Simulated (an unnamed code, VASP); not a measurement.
Two plane-wave programs on C

INCAR

```
SYSTEM = C
ALGO = Normal
EDIFF = 1E-8
ENCUT = 1000
GGA = CA
GGA_COMPAT = .False.
ISIF = 2
ISMEAR = -1
LASPH = .True.
LCHARG = .False.
LEFG = .True.
LREAL = .False.
LWAVE = .False.
NBANDS = 11
NELM = 120
PREC = Accurate
SIGMA = 0.08
```

File KPOINTS:

```
k-points
0
Gamma
  20 20 20
  0 0 0
```

File POSCAR:

```
C
1.0
    0.0000000000      1.7952109402      1.7952109402
    1.7952109402      0.0000000000      1.7952109402
    1.7952109402      1.7952109402      0.0000000000
C
2
Direct
    0.5000000000      0.5000000000      0.5000000000
    0.7500000000      0.7500000000      0.7500000000
```

Input for the unnamed code:

```yaml
crystal:
  lattice:
    - [0.0, 1.7952109402, 1.7952109402]
    - [1.7952109402, 0.0, 1.7952109402]
    - [1.7952109402, 1.7952109402, 0.0]
  atoms:
    - { symbol: C, position: [0.5, 0.5, 0.5] }
    - { symbol: C, position: [0.75, 0.75, 0.75] }
kpoints:
  mp_grid: { grid: [20, 20, 20] }
scf:
  occupations: { method: fermi_dirac, width: 0.08 }
hamiltonian:
  xc: lda
  pseudopotentials: { kind: paw }
output:
  forces: true
  stress: true
  eigenvalues: true
  efg: { contact_densities: true }
```

Change from the starting cell: volume scaled by 1.02, PAW files.

Alike in both runs: task electric field gradients; functional LDA; k mesh 20 × 20 × 20; occupations fermi-dirac, width 0.08 eV; no spin polarisation.

```csv
,VASP,unnamed code
version,VASP 6.6.1,unnamed code
potentials or method,"VASP PAW LDA potentials, release 64 (C_h)","PAW with the unnamed code's default frozen-core files, scalar-relativistic"
plane-wave cutoff (eV),1000,420
valence electrons in the cell,8,8
```

```csv
,VASP,unnamed code,unnamed code less VASP
gap on the k mesh at the Fermi level (eV),4.06,4.06,+0.002
```

LDA's correlation is that of Perdew and Zunger in VASP and of Perdew and Wang (1992) in the unnamed code.

Run times:

- unnamed code: 2.1 s of wall time on 1 thread of an Intel Xeon Platinum 8488C (Sapphire Rapids), started by `dft run input.yaml --threads 1 --pin off --max-ram 3072MiB --backend cpu --events-out ev --progress --plain --runs-dir out`.

Each time is that of a single run on a host shared with other jobs, which can slow it. A time includes anything else that the run computed. The unnamed code was a development build.
